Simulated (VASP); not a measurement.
# Zn4Se3S (Cm) in VASP: further runs, part 2 of 2

VASP 6.6.1. Earlier steps stand in the parts before.

### Step 3. Single point, PBEsol

This run uses another cell than the first one, of 21.99 Å³/atom.

INCAR reads:

```
PREC = Accurate
ENCUT = 520
EDIFF = 1E-6
ISMEAR = 0
SIGMA = 0.1
LREAL = False
LASPH = True
NELM = 100
ALGO = Normal
ISIF = 2
LWAVE = False
LCHARG = False
GGA = PS
NBANDS = 46
```

KPOINTS reads:

```
regular mesh
0
Gamma
  6 6 4
```

POSCAR reads:

```
Zn4Se3S
1.0
   -2.8017500000      2.8017500000      0.0000000000
   -2.8017500000     -5.6035000000      2.8017500000
    2.8017500000      2.8017500000      5.6035000000
Zn S Se
4 1 3
Direct
    0.0000000000      0.0000000000      0.0000000000
    0.7500000000      0.5000000000      0.2500000000
    0.5000000000      0.0000000000      0.5000000000
    0.2500000000      0.5000000000      0.7500000000
    0.1875000000      0.3750000000      0.0625000000
    0.9375000000      0.8750000000      0.3125000000
    0.6875000000      0.3750000000      0.5625000000
    0.4375000000      0.8750000000      0.8125000000
```

Potentials or basis: VASP PAW PBE potentials, release 64 (Zn, S, Se).

Command:

```console
$ cat potpaw_PBE.64/Zn/POTCAR potpaw_PBE.64/S/POTCAR potpaw_PBE.64/Se/POTCAR > POTCAR
$ mpirun -np 1 vasp_std > vasp.out
```

OUTCAR:

```text
PREC = Accurate
   ENCUT = 520
   EDIFF = 1E-6
   ISMEAR = 0
   LREAL = False
   LASPH = True
   NELM = 100
   ISIF = 2
   GGA = PS

 ion  position               nearest neighbor table
   1  0.000  0.000  0.000-   5 2.43   6 2.43   8 2.43   8 2.43
   2  0.750  0.500  0.250-   5 2.43   6 2.43   7 2.43   5 2.43
   3  0.500  0.000  0.500-   6 2.43   7 2.43   8 2.43   6 2.43
   4  0.250  0.500  0.750-   5 2.43   7 2.43   8 2.43   7 2.43
   5  0.188  0.375  0.062-   2 2.43   1 2.43   2 2.43   4 2.43
   6  0.938  0.875  0.312-   3 2.43   1 2.43   2 2.43   3 2.43
   7  0.688  0.375  0.562-   4 2.43   2 2.43   3 2.43   4 2.43
   8  0.438  0.875  0.812-   1 2.43   1 2.43   3 2.43   4 2.43

  LATTYP: Found a base centered monoclinic cell.
 ALAT       =    13.1413723551
 B/A-ratio  =     0.3015113446
 C/A-ratio  =     0.5222329679
 COS(beta)  =    -0.1740776560

  Lattice vectors:

 A1 = (  -5.6035000000,  -2.8017500000,   2.8017500000)
 A2 = (  -2.8017500000,  -5.6035000000,   2.8017500000)
 A3 = (   2.8017500000,   2.8017500000,   5.6035000000)

Analysis of symmetry for initial positions (statically):
=====================================================================
 Subroutine PRICEL returns:
 Original cell was already a primitive cell.

 Routine SETGRP: Setting up the symmetry group for a
 base centered monoclinic supercell.

 Subroutine GETGRP returns: Found  2 space group operations
 (whereof  2 operations were pure point group operations)
 out of a pool of  4 trial point group operations.

The static configuration has the point symmetry C_1h.

Analysis of symmetry for dynamics (positions and initial velocities):
=====================================================================
 Subroutine PRICEL returns:
 Original cell was already a primitive cell.

 Routine SETGRP: Setting up the symmetry group for a
 base centered monoclinic supercell.

 Subroutine GETGRP returns: Found  2 space group operations
 (whereof  2 operations were pure point group operations)
 out of a pool of  4 trial point group operations.

The dynamic configuration has the point symmetry C_1h.

 Subroutine INISYM returns: Found  2 space group operations
 (whereof  2 operations are pure point group operations),
 and found     1 'primitive' translations

----------------------------------------------------------------------------------------

                                     Primitive cell

  volume of cell :     175.9455

  direct lattice vectors                    reciprocal lattice vectors
    -2.801750000  2.801750000  0.000000000    -0.223074864  0.133844918  0.044614973
    -2.801750000 -5.603500000  2.801750000    -0.089229946 -0.089229946  0.089229946
     2.801750000  2.801750000  5.603500000     0.044614973  0.044614973  0.133844918

  length of vectors
     3.962272848  6.862857887  6.862857887     0.263945739  0.154550799  0.147971125

  position of ions in fractional coordinates (direct lattice)
     0.000000000  0.000000000  0.000000000
     0.750000000  0.500000000  0.250000000
     0.500000000  0.000000000  0.500000000
     0.250000000  0.500000000  0.750000000
[... 46 lines left out ...]
  0.333333  0.000000 -0.000000      4.000000
  0.500000  0.000000 -0.000000      2.000000
  0.000000  0.166667  0.000000      2.000000
  0.166667  0.166667 -0.000000      4.000000
[... 16 lines left out ...]
  0.500000  0.166667  0.250000      4.000000
 -0.333333  0.166667  0.250000      4.000000
 [... further k-points ...]
   k-points           NKPTS =     47   k-points in BZ     NKDIM =     47   number of bands    NBANDS=     46
   number of dos      NEDOS =    301   number of ions     NIONS =      8
   total plane-waves  NPLWV =  87480
   dimension x,y,z NGX =    30 NGY =   54 NGZ =   54
   dimension x,y,z NGXF=    60 NGYF=  108 NGZF=  108
   ions per type =               4   1   3
   NGX,Y,Z   is equivalent  to a cutoff of  12.59, 13.08, 13.08 a.u.
   NGXF,Y,Z  is equivalent  to a cutoff of  25.17, 26.16, 26.16 a.u.
 SYSTEM =  unknown system
   PREC   = accura    normal or accurate (medium, high low for compatibility)
   ISTART =      0    job   : 0-new  1-cont  2-samecut
   ICHARG =      2    charge: 1-file 2-atom 10-const
   ISPIN  =      1    spin polarized calculation?
   LNONCOLLINEAR =      F non collinear calculations
   LSORBIT =      F    spin-orbit coupling
   LASPH  =      T    aspherical Exc in radial PAW
   ENCUT  =  520.0 eV  38.22 Ry    6.18 a.u.   7.37 12.76 12.76*2*pi/ulx,y,z
   NELM   =    100;   NELMIN=  2; NELMDL= -5     # of ELM steps
   EDIFF  = 0.1E-05   stopping-criterion for ELM
   LREAL  =      F    real-space projection
   EDIFFG = 0.1E-04   stopping-criterion for IOM
   NSW    =      0    number of steps for IOM
   IBRION =     -1    ionic relax: 0-MD 1-quasi-New 2-CG
   NFREE  =      0    steps in history (QN), initial steepest desc. (CG)
   ISIF   =      2    stress and relaxation
   ISYM   =      2    0-nonsym 1-usesym 2-fastsym
   POTIM  = 0.5000    time-step for ionic-motion
   TEBEG  =    0.0;   TEEND  =   0.0 temperature during run
   PSTRESS=    0.0 pullay stress
   NELECT =      72.0000    total number of electrons
   NUPDOWN=      -1.0000    fix difference up-down
   EMIN   =  10.00;   EMAX   =-10.00  energy-range for DOS
   EFERMI =   0.00;   METHOD = LEGACY
   ISMEAR =     0;   SIGMA  =   0.10  broadening in eV -4-tet -1-fermi 0-gaus
   EFERMI_NEDOS =   21; number of points for ismear=-14 and -15
   IALGO  =     38    algorithm
   IMIX   =      4    mixing-type and parameters
     AMIX     =   0.40;   BMIX     =  1.00
     AMIX_MAG =   1.60;   BMIX_MAG =  1.00
  volume/ion in A,a.u.               =      21.99       148.42
  Fermi-wavevector in a.u.,A,eV,Ry     =   1.215420  2.296810 20.099141  1.477245
  Thomas-Fermi vector in A             =   2.350807
   LORBIT       =      0    0 simple, 1 ext, 2 COOP (PROOUT), +10 PAW based schemes
   GGA     = PS    functional components
   LHFCALC =     F    Hartree Fock is set to
   AEXX    =    0.0000 exact exchange contribution
   IVDW    =     0    specifies the selected vdW correction
   LEPSILON=     F    determine dielectric tensor
   LRPA    =     F    only Hartree local field effects (RPA)
 non-spin polarized calculation
 Gauss-broadening in eV      SIGMA  =   0.10
  energy-cutoff  :      520.00
  volume of cell :      175.95
 maximum number of plane-waves:      4769
 NGX is ok and might be reduce to    30

 number of electron      72.0000025 magnetization

 Free energy of the ion-electron system (eV)
  ---------------------------------------------------
  ext. energy  EPLUGINS =         0.00000000
  ---------------------------------------------------
  free energy    TOTEN  =       -27.76216374 eV

  energy without entropy =      -27.76216374  energy(sigma->0) =      -27.76216374

 E-fermi :   2.0981     XC(G=0):  -9.6000

 val. band max:        1.6152450313   @ k =   0.0000   0.0000   0.0000
 cond. band min:       2.9650521813   @ k =   0.0000   0.0000   0.0000
 fundamental gap:      1.3498071500
 Fermi energy:         2.0980607996

 k-point     1 :       0.0000    0.0000    0.0000
  band No.  band energies     occupation
      1     -11.6966      2.00000
      2     -10.9137      2.00000
      3     -10.8100      2.00000
      4     -10.3807      2.00000
      5      -4.9349      2.00000
      6      -4.9342      2.00000
[... 1165 lines left out ...]
     45       8.4853      0.00000
     46       8.5646      0.00000

 [... further k-points ...]

------------------------ aborting loop because EDIFF is reached ----------------------------------------

  FORCE on cell =-STRESS in cart. coord.  units (eV):
  Direction    XX          YY          ZZ          XY          YZ          ZX
  --------------------------------------------------------------------------------------
  -------------------------------------------------------------------------------------
  Total       -1.0320864     -1.0320864     -1.0832429     -0.0436522      0.0035809      0.0035808
  in kB       -9.3982831     -9.3982831     -9.8641188     -0.3975012      0.0326078      0.0326074
  external PRESSURE =      -9.5535617 kB  Pullay stress =       0.0000000 kB

 VOLUME and BASIS-vectors are now :
 -----------------------------------------------------------------------------
  energy-cutoff  :      520.00
  volume of cell :      175.95
      direct lattice vectors                 reciprocal lattice vectors
    -2.801750000  2.801750000  0.000000000    -0.223074864  0.133844918  0.044614973
    -2.801750000 -5.603500000  2.801750000    -0.089229946 -0.089229946  0.089229946
     2.801750000  2.801750000  5.603500000     0.044614973  0.044614973  0.133844918

 POSITION                                       TOTAL-FORCE (eV/Angst)
 -----------------------------------------------------------------------------------
      0.00000      0.00000      0.00000        -0.329778     -0.329778      0.329635
     -2.80175      0.00000      2.80175        -0.008173     -0.008173     -0.660746
      0.00000      2.80175      2.80175         0.005693      0.005693     -0.003579
      0.00000      0.00000      5.60350         0.332464      0.332464      0.337109
     -1.40088     -1.40088      1.40088        -0.000338     -0.000338     -0.014445
     -4.20263     -1.40088      4.20263        -0.009259     -0.009259     -0.046230
     -1.40088      1.40088      4.20263         0.018160      0.018160     -0.003012
     -1.40088     -1.40088      7.00438        -0.008768     -0.008768      0.061268
 -----------------------------------------------------------------------------------
    total drift:                               -0.000207     -0.000195     -0.000175

  FREE ENERGIE OF THE ION-ELECTRON SYSTEM (eV)
  ---------------------------------------------------
  free  energy   TOTEN  =       -27.7621637421 eV

  energy  without entropy=      -27.7621637421  energy(sigma->0) =      -27.76216374
```

Wall time 7.6 min (1 thread of Intel Xeon 8481C, shared host); peak memory 0.49 GiB.

What came out:

```yaml
Free_energy: -27.7622 eV
Pressure: -1.0 GPa
Largest_force: 0.661 eV/Å
Band_gap_on_the_k_mesh: 1.35 eV
```

Forces on the atoms (eV/Å):
```
Zn  -0.330 -0.330  0.330
Zn  -0.008 -0.008 -0.661
Zn   0.006  0.006 -0.004
Zn   0.332  0.332  0.337
S    0.000  0.000 -0.014
Se  -0.009 -0.009 -0.046
Se   0.018  0.018 -0.003
Se  -0.009 -0.009  0.061
```

Caveat: the PAW data sets were made with another functional, which shifts forces and pressure a little.
